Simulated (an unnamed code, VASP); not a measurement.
# SbC2: VASP beside the unnamed code

```
CELL_PARAMETERS angstrom
5.75253 0.00000 0.00000
0.00000 5.75253 0.00000
0.00000 0.00000 2.10936
ATOMIC_POSITIONS crystal
Sb 0.00000 0.00000 0.00000
Sb 0.50000 0.50000 0.00000
C 0.17680 0.32320 0.00000
C 0.32320 0.82320 0.00000
C 0.82320 0.67680 0.00000
C 0.67680 0.17680 0.00000
```

Alike in both runs: task single point; functional PBE; k mesh 4 × 4 × 8; occupations gaussian, width 0.1 eV; no spin polarisation.

|  | VASP | unnamed code |
| --- | --- | --- |
| version | VASP 6.6.1 | unnamed code |
| potentials or method | VASP PAW PBE potentials, release 64 (Sb, C) | scalar-relativistic, plane waves, PAW |
| plane-wave cutoff (eV) | 520 | 420 |
| valence electrons in the cell | 26 | 46 |

|  | VASP | unnamed code | unnamed code less VASP |
| --- | --- | --- | --- |
| gap on the k mesh at the Fermi level (eV) | none | none | - |
| rms of the force components (eV/Å) | 0.665 | 0.632 | -0.0332 |

Atom by atom the forces differ by 0.033 eV/Å (rms over components). A gap of «none» marks a metal or a gap that the smearing closes. VASP's potentials hold 26 valence electrons a cell and the unnamed code's 46, so a difference there can come from the potentials and not from the codes.

The k mesh is coarse, so the values compare programs but aren't converged. Spin-orbit coupling is off throughout.

Run times:

- unnamed code: 2.2 s of wall time on 1 thread of an Intel Xeon 6975P-C (Granite Rapids), started by `dft run input.yaml --threads 1 --pin off --max-ram 2560MiB --backend cpu --events-out ev --progress --plain --runs-dir out`.

Each run was timed once on a host shared with other jobs, which can slow it. A run may also have computed things that aren't shown. The unnamed code was a development build.
